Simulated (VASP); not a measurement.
Crystal: Mg.

```
CELL_PARAMETERS angstrom
3.20930 0.00000 0.00000
-1.60465 2.77934 0.00000
0.00000 0.00000 5.21030
ATOMIC_POSITIONS crystal
Mg 0.33333 0.66667 0.25000
Mg 0.66667 0.33333 0.75000
```

| Item | Value |
| --- | --- |
| Program | VASP 6.6.1 |
| Task | relaxation of volume and atoms at fixed shape |
| Functional | r2SCAN |
| Potentials or basis | VASP PAW PBE potentials, release 64 (Mg) |
| Cutoff | 660 eV |
| k mesh | 8 × 8 × 5 |
| Occupations | gaussian, width 0.05 eV |
| Spin | no spin polarisation |

At the start: pressure -1.3 GPa; volume 23.24 Å³/atom.

Task: How do energy, volume and symmetry change on relaxing?

Result: Over 3 steps the energy falls by 3.5 meV/atom and the volume is 22.44 Å³/atom (-3.4 %); space group P6_3/mmc (No. 194, to 0.1 Å) before and after.

The path:
```csv
step,energy change (eV),largest force (eV/Å),pressure (GPa),volume (Å³)
1,0.0000,0.0000,-1.33,46.47
2,-0.0066,0.0000,-0.29,45.19
3,-0.0070,0.0000,-0.02,44.88
```

Final structure:
```xyz
2
Lattice="3.1722 0.0000 0.0000 -1.5861 2.7472 0.0000 0.0000 0.0000 5.1501" Properties=species:S:1:pos:R:3 pbc="T T T"
Mg    0.0000    1.8315    1.2875
Mg    1.5861    0.9157    3.8626
```

Caveat: the PAW data sets were made with another functional, which shifts forces and pressure a little.

Run time: the r2SCAN cell relaxation behind this (2 atoms in its input) took 3.2 min (wall time) on one MPI rank of Intel Xeon 8481C. Command: `mpirun -np 1 vasp_std > vasp.out`. The host was shared with other jobs.
